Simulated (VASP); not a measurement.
Set up this calculation in VASP 6.6.1, as the native input.

| Property | Result |
| --- | --- |
| Task | single point |
| Functional | LDA |
| Potentials or basis | VASP PAW LDA potentials, release 64 (Zr_sv, H) |
| Cutoff | 400 eV |
| k mesh | 9 × 9 × 1 |
| Occupations | gaussian, width 0.1 eV |
| Spin | no spin polarisation |
| Dipole correction | yes |
| Further INCAR settings | ALGO = Normal; EDIFF = 1e-06; NBANDS = 26; NELMDL = -8 |

The structure of Zr3H lies in POSCAR:

```
Zr3H
1.0
    3.1232946755      0.0000000000      0.0000000000
    0.0000000000      3.1232946755      0.0000000000
    0.0000000000      0.0000000000     21.1739130820
Zr H
3 1
Direct
    0.5000000000      0.5000000000      0.1889117040
    0.0000000000      0.0000000000      0.2874811557
    0.5000000000      0.5000000000      0.3860369621
    0.7500000000      0.7500000000      0.5329158119
```

These files were run (other wordings do the same):

INCAR

```
SYSTEM = Zr3H
  PREC = Accurate
  ENCUT = 400
  EDIFF = 1E-6
  ISMEAR = 0
  SIGMA = 0.1
  LREAL = .FALSE.
  LASPH = .TRUE.
  NELM = 120
  ALGO = Normal
  ISIF = 2
  LWAVE = .FALSE.
  LCHARG = .FALSE.
  LDIPOL = .TRUE.
  IDIPOL = 3
  DIPOL = 0.5 0.5 0.349
  NBANDS = 26
  GGA_COMPAT = .FALSE.
  NELMDL = -8
```

KPOINTS

```
Automatic mesh
0
G
  9 9 1
  0 0 0
```

Potentials or basis: VASP PAW LDA potentials, release 64 (Zr_sv, H).

Command:

```console
$ cat potpaw_LDA.64/Zr_sv/POTCAR potpaw_LDA.64/H/POTCAR > POTCAR
$ mpirun -np 1 vasp_std > vasp.out
```

Results of the run:

```json
{"Largest force": "1.274 eV/Å", "Band gap on the k mesh": "zero (an odd number of electrons rules out a gap without spin polarisation)"}
```

Wall time 3.9 min on 1 thread of Intel Xeon 8481C, with other jobs on the host, peak memory 0.23 GiB.
